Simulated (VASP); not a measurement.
# HfOs3W (Pm-3m) in VASP: single point with revPBE

Aim: the single point of HfOs3W with revPBE.

All numbers are computed with VASP 6.6.1; they aren't measurements. Logs are shortened: lines on timing, memory, paths and dates and some standing lists are left out, and cuts for length are marked.

**1. The cell of the first run**

It takes space group Pm-3m (No. 221, cubic). Conventional cell: a = 4.678 Å, b = 4.678 Å, c = 4.678 Å, α = 90.00°, β = 90.00°, γ = 90.00°. Hf (site symmetry m-3m) has 12 Os at 3.31 Å and 8 W at 4.05 Å within 4.4 Å. Within 3.1 Å of Os (site symmetry 4/mmm) lie 2 W at 2.34 Å. Within 3.1 Å of W (site symmetry m-3m) lie 6 Os at 2.34 Å.

**2. Single point, revPBE**

Input file INCAR:

```
PREC     = Accurate       # precision mode
ENCUT    = 600            # plane-wave cutoff, eV
EDIFF    = 1E-6           # SCF threshold, eV
ISMEAR   = 1              # smearing method
SIGMA    = 0.1            # smearing width, eV
LREAL    = F              # projectors in reciprocal space
LASPH    = T              # aspherical terms in the spheres
NELM     = 120            # most SCF steps
ALGO     = Normal         # electronic algorithm
ISIF     = 2              # what is computed and relaxed
LWAVE    = F              # write WAVECAR
LCHARG   = F              # write CHGCAR
GGA      = RE             # functional
NBANDS   = 32             # bands
GGA_COMPAT= F
```

Input file KPOINTS:

```
regular mesh
0
Gamma
  8 8 8
```

Input file POSCAR:

```
HfOs3W
1.0
    4.6781368529      0.0000000000      0.0000000000
    0.0000000000      4.6781368529      0.0000000000
    0.0000000000      0.0000000000      4.6781368529
Hf Os W
1 3 1
Direct
    0.0000000000      0.0000000000      0.0000000000
    0.0000000000      0.5000000000      0.5000000000
    0.5000000000      0.5000000000      0.0000000000
    0.5000000000      0.0000000000      0.5000000000
    0.5000000000      0.5000000000      0.5000000000
```

Potentials or basis: VASP PAW PBE potentials, release 64 (Hf_pv, Os, W_sv).

Command:

```
$ cat potpaw_PBE.64/Hf_pv/POTCAR potpaw_PBE.64/Os/POTCAR potpaw_PBE.64/W_sv/POTCAR > POTCAR
$ mpirun -np 1 vasp_std > vasp.out
```

OUTCAR:

```text
PREC = Accurate
   ENCUT = 600
   EDIFF = 1E-6
   ISMEAR = 1
   LREAL = F
   LASPH = T
   NELM = 120
   ISIF = 2
   GGA = RE

 ion  position               nearest neighbor table
   1  0.000  0.000  0.000-   2 3.31   3 3.31   4 3.31   2 3.31   4 3.31   2 3.31   3 3.31   2 3.31
                             3 3.31   4 3.31   4 3.31   3 3.31
   2  0.000  0.500  0.500-   5 2.34   5 2.34   4 3.31   1 3.31   1 3.31   3 3.31   1 3.31   4 3.31
                             1 3.31   3 3.31   4 3.31   3 3.31   3 3.31   4 3.31
   3  0.500  0.500  0.000-   5 2.34   5 2.34   4 3.31   1 3.31   2 3.31   4 3.31   2 3.31   1 3.31
                             4 3.31   4 3.31   1 3.31   2 3.31   2 3.31   1 3.31
   4  0.500  0.000  0.500-   5 2.34   5 2.34   3 3.31   1 3.31   1 3.31   3 3.31   2 3.31   3 3.31
                             2 3.31   3 3.31   1 3.31   2 3.31   1 3.31   2 3.31
   5  0.500  0.500  0.500-   2 2.34   3 2.34   4 2.34   3 2.34   4 2.34   2 2.34

  LATTYP: Found a simple cubic cell.
 ALAT       =     4.6781368529

  Lattice vectors:

 A1 = (   4.6781368529,   0.0000000000,   0.0000000000)
 A2 = (   0.0000000000,   4.6781368529,   0.0000000000)
 A3 = (   0.0000000000,   0.0000000000,   4.6781368529)

Analysis of symmetry for initial positions (statically):
=====================================================================
 Subroutine PRICEL returns:
 Original cell was already a primitive cell.

 Routine SETGRP: Setting up the symmetry group for a
 simple cubic supercell.

 Subroutine GETGRP returns: Found 48 space group operations
 (whereof 48 operations were pure point group operations)
 out of a pool of 48 trial point group operations.

The static configuration has the point symmetry O_h .

Analysis of symmetry for dynamics (positions and initial velocities):
=====================================================================
 Subroutine PRICEL returns:
 Original cell was already a primitive cell.

 Routine SETGRP: Setting up the symmetry group for a
 simple cubic supercell.

 Subroutine GETGRP returns: Found 48 space group operations
 (whereof 48 operations were pure point group operations)
 out of a pool of 48 trial point group operations.

The dynamic configuration has the point symmetry O_h .

 Subroutine INISYM returns: Found 48 space group operations
 (whereof 48 operations are pure point group operations),
 and found     1 'primitive' translations

----------------------------------------------------------------------------------------

                                     Primitive cell

  volume of cell :     102.3809

  direct lattice vectors                    reciprocal lattice vectors
     4.678136853  0.000000000  0.000000000     0.213760313  0.000000000  0.000000000
     0.000000000  4.678136853  0.000000000     0.000000000  0.213760313  0.000000000
     0.000000000  0.000000000  4.678136853     0.000000000  0.000000000  0.213760313

  length of vectors
     4.678136853  4.678136853  4.678136853     0.213760313  0.213760313  0.213760313

  position of ions in fractional coordinates (direct lattice)
     0.000000000  0.000000000  0.000000000
     0.000000000  0.500000000  0.500000000
     0.500000000  0.500000000  0.000000000
     0.500000000  0.000000000  0.500000000
     0.500000000  0.500000000  0.500000000

  ion indices of the primitive-cell ions
   primitive index   ion index
                 1           1
                 2           2
                 3           3
                 4           4
                 5           5

----------------------------------------------------------------------------------------

 KPOINTS: regular mesh

Automatic generation of k-mesh.
 Grid dimensions read from file:
 generate k-points for:    8    8    8

 Generating k-lattice:

  Cartesian coordinates                     Fractional coordinates (reciprocal lattice)
     0.026720039  0.000000000  0.000000000     0.125000000  0.000000000  0.000000000
     0.000000000  0.026720039  0.000000000     0.000000000  0.125000000  0.000000000
     0.000000000  0.000000000  0.026720039     0.000000000  0.000000000  0.125000000

  Length of vectors
     0.026720039  0.026720039  0.026720039

  Shift w.r.t. Gamma in fractional coordinates (k-lattice)
     0.000000000  0.000000000  0.000000000

 Subroutine IBZKPT returns following result:
 ===========================================

 Found     35 irreducible k-points:

 Following reciprocal coordinates:
            Coordinates               Weight
  0.000000  0.000000  0.000000      1.000000
  0.125000  0.000000  0.000000      6.000000
  0.250000  0.000000  0.000000      6.000000
  0.375000  0.000000  0.000000      6.000000
  0.500000  0.000000  0.000000      3.000000
  0.125000  0.125000  0.000000     12.000000
[... 16 lines left out ...]
  0.375000  0.375000  0.125000     24.000000
  0.500000  0.375000  0.125000     24.000000
 [... further k-points ...]
   k-points           NKPTS =     35   k-points in BZ     NKDIM =     35   number of bands    NBANDS=     32
   number of dos      NEDOS =    301   number of ions     NIONS =      5
   total plane-waves  NPLWV =  64000
   dimension x,y,z NGX =    40 NGY =   40 NGZ =   40
   dimension x,y,z NGXF=    80 NGYF=   80 NGZF=   80
   ions per type =               1   3   1
   NGX,Y,Z   is equivalent  to a cutoff of  14.21, 14.21, 14.21 a.u.
   NGXF,Y,Z  is equivalent  to a cutoff of  28.43, 28.43, 28.43 a.u.
 SYSTEM =  unknown system
   PREC   = accura    normal or accurate (medium, high low for compatibility)
   ISTART =      0    job   : 0-new  1-cont  2-samecut
   ICHARG =      2    charge: 1-file 2-atom 10-const
   ISPIN  =      1    spin polarized calculation?
   LNONCOLLINEAR =      F non collinear calculations
   LSORBIT =      F    spin-orbit coupling
   LASPH  =      T    aspherical Exc in radial PAW
   ENCUT  =  600.0 eV  44.10 Ry    6.64 a.u.   9.34  9.34  9.34*2*pi/ulx,y,z
   NELM   =    120;   NELMIN=  2; NELMDL= -5     # of ELM steps
   EDIFF  = 0.1E-05   stopping-criterion for ELM
   LREAL  =      F    real-space projection
   EDIFFG = 0.1E-04   stopping-criterion for IOM
   NSW    =      0    number of steps for IOM
   IBRION =     -1    ionic relax: 0-MD 1-quasi-New 2-CG
   NFREE  =      0    steps in history (QN), initial steepest desc. (CG)
   ISIF   =      2    stress and relaxation
   ISYM   =      2    0-nonsym 1-usesym 2-fastsym
   POTIM  = 0.5000    time-step for ionic-motion
   TEBEG  =    0.0;   TEEND  =   0.0 temperature during run
   PSTRESS=    0.0 pullay stress
   NELECT =      48.0000    total number of electrons
   NUPDOWN=      -1.0000    fix difference up-down
   EMIN   =  10.00;   EMAX   =-10.00  energy-range for DOS
   EFERMI =   0.00;   METHOD = LEGACY
   ISMEAR =     1;   SIGMA  =   0.10  broadening in eV -4-tet -1-fermi 0-gaus
   EFERMI_NEDOS =   21; number of points for ismear=-14 and -15
   IALGO  =     38    algorithm
   IMIX   =      4    mixing-type and parameters
     AMIX     =   0.40;   BMIX     =  1.00
     AMIX_MAG =   1.60;   BMIX_MAG =  1.00
  volume/ion in A,a.u.               =      20.48       138.18
  Fermi-wavevector in a.u.,A,eV,Ry     =   1.271791  2.403336 22.006766  1.617452
  Thomas-Fermi vector in A             =   2.404705
   LORBIT       =      0    0 simple, 1 ext, 2 COOP (PROOUT), +10 PAW based schemes
   GGA     = RE    functional components
   LHFCALC =     F    Hartree Fock is set to
   AEXX    =    0.0000 exact exchange contribution
   IVDW    =     0    specifies the selected vdW correction
   LEPSILON=     F    determine dielectric tensor
   LRPA    =     F    only Hartree local field effects (RPA)
 non-spin polarized calculation
 Methfessel and Paxton  Order N= 1 SIGMA  =   0.10
  energy-cutoff  :      600.00
  volume of cell :      102.38
 maximum number of plane-waves:      3450
 NGX is ok and might be reduce to    40

 number of electron      48.0000005 magnetization

 Free energy of the ion-electron system (eV)
  ---------------------------------------------------
  ext. energy  EPLUGINS =         0.00000000
  ---------------------------------------------------
  free energy    TOTEN  =       -46.39579076 eV

  energy without entropy =      -46.39668573  energy(sigma->0) =      -46.39608908

 E-fermi :   5.9942     XC(G=0): -11.6647

 val. band max:        5.9702544792   @ k =   0.1250   0.0000   0.0000
 cond. band min:       5.9993483500   @ k =   0.1250   0.1250   0.0000
 fundamental gap:      0.0290938708
 Fermi energy:         5.9941732307

 k-point     1 :       0.0000    0.0000    0.0000
  band No.  band energies     occupation
      1     -68.3317      2.00000
      2     -32.7031      2.00000
      3     -32.7031      2.00000
      4     -32.7031      2.00000
      5     -26.3186      2.00000
      6     -26.3186      2.00000
[... 24 lines left out ...]
     31       8.9177      0.00000
     32       9.7835      0.00000

 k-point     2 :       0.1250    0.0000    0.0000
  band No.  band energies     occupation
      1     -68.3305      2.00000
      2     -32.7247      2.00000
      3     -32.7036      2.00000
      4     -32.7036      2.00000
      5     -26.3194      2.00000
      6     -26.3186      2.00000
[... 24 lines left out ...]
     31       9.1254      0.00000
     32       9.3313      0.00000

 k-point     3 :       0.2500    0.0000    0.0000
  band No.  band energies     occupation
      1     -68.3276      2.00000
      2     -32.7763      2.00000
      3     -32.7047      2.00000
      4     -32.7047      2.00000
      5     -26.3212      2.00000
      6     -26.3188      2.00000
[... 24 lines left out ...]
     31       9.3094      0.00000
     32       9.4665      0.00000

 k-point     4 :       0.3750    0.0000    0.0000
  band No.  band energies     occupation
      1     -68.3247      2.00000
      2     -32.8276      2.00000
      3     -32.7058      2.00000
      4     -32.7058      2.00000
      5     -26.3230      2.00000
      6     -26.3189      2.00000
[... 654 lines left out ...]
     31       7.9100     -0.00000
     32       8.5845      0.00000

 k-point    23 :       0.3750    0.3750    0.1250
  band No.  band energies     occupation
      1     -68.3164      2.00000
      2     -32.8308      2.00000
      3     -32.8308      2.00000
      4     -32.7301      2.00000
      5     -26.3224      2.00000
      6     -26.3220      2.00000
[... 24 lines left out ...]
     31       7.9606     -0.00000
     32       8.0179      0.00000

 k-point    24 :       0.5000    0.3750    0.1250
  band No.  band energies     occupation
      1     -68.3152      2.00000
      2     -32.8519      2.00000
      3     -32.8313      2.00000
      4     -32.7305      2.00000
      5     -26.3228      2.00000
      6     -26.3221      2.00000
[... 24 lines left out ...]
     31       7.6460     -0.00000
     32       7.8479     -0.00000

 [... further k-points ...]
[... 5 lines left out ...]
  --------------------------------------------------------------------------------------
  -------------------------------------------------------------------------------------
  Total        1.8613117      1.8613117      1.8613117      0.0000000      0.0000000     -0.0000000
  in kB       29.1280176     29.1280176     29.1280176      0.0000000      0.0000000     -0.0000000
  external PRESSURE =      29.1280176 kB  Pullay stress =       0.0000000 kB

 VOLUME and BASIS-vectors are now :
 -----------------------------------------------------------------------------
  energy-cutoff  :      600.00
  volume of cell :      102.38
      direct lattice vectors                 reciprocal lattice vectors
     4.678136853  0.000000000  0.000000000     0.213760313  0.000000000  0.000000000
     0.000000000  4.678136853  0.000000000     0.000000000  0.213760313  0.000000000
     0.000000000  0.000000000  4.678136853     0.000000000  0.000000000  0.213760313

 POSITION                                       TOTAL-FORCE (eV/Angst)
 -----------------------------------------------------------------------------------
      0.00000      0.00000      0.00000         0.000000      0.000000      0.000000
      0.00000      2.33907      2.33907         0.000000      0.000000      0.000000
      2.33907      2.33907      0.00000         0.000000      0.000000      0.000000
      2.33907      0.00000      2.33907         0.000000      0.000000      0.000000
      2.33907      2.33907      2.33907         0.000000      0.000000      0.000000
 -----------------------------------------------------------------------------------
    total drift:                               -0.000000     -0.000000     -0.000000

  FREE ENERGIE OF THE ION-ELECTRON SYSTEM (eV)
  ---------------------------------------------------
  free  energy   TOTEN  =       -46.3957907626 eV

  energy  without entropy=      -46.3966857277  energy(sigma->0) =      -46.39608908
```

It took 2.8 min on 1 thread of Intel Xeon 8481C, shared host; peak memory 0.34 GiB.

Results:

| Item | Value |
| --- | --- |
| Free energy | -46.3958 eV |
| Pressure | 2.9 GPa |
| Band gap on the k mesh | zero (bands 24 and 25 overlap by 1.47 eV) |

Levels at points of the mesh, in eV from the Fermi level:
| k point | band 20 | band 21 | band 22 | band 23 | band 24 | band 25 | band 26 | band 27 | band 28 | band 29 |
| --- | --- | --- | --- | --- | --- | --- | --- | --- | --- | --- |
| (0.00, 0.00, 0.00) | 0.17 | 0.17 | 0.17 | 0.54 | 0.72 | 0.72 | 0.72 | 1.23 | 1.23 | 2.92 |
| (0.50, 0.00, 0.00) | -1.76 | -1.21 | -1.21 | -0.86 | 0.17 | 0.52 | 0.52 | 0.66 | 1.18 | 1.61 |
| (0.50, 0.50, 0.00) | -1.53 | -1.53 | -1.39 | -1.37 | -0.50 | 0.02 | 0.07 | 0.14 | 0.70 | 0.70 |
| (0.50, 0.50, 0.50) | -1.84 | -1.84 | -1.05 | -1.05 | -0.75 | -0.75 | 0.18 | 0.18 | 0.18 | 0.76 |

Caveat: the PAW data sets were made with another functional, which shifts forces and pressure a little; spin-orbit coupling is left out, which moves the levels of the heavy elements.

The gap in the log of VASP goes by the Fermi energy; the results here count the filled bands.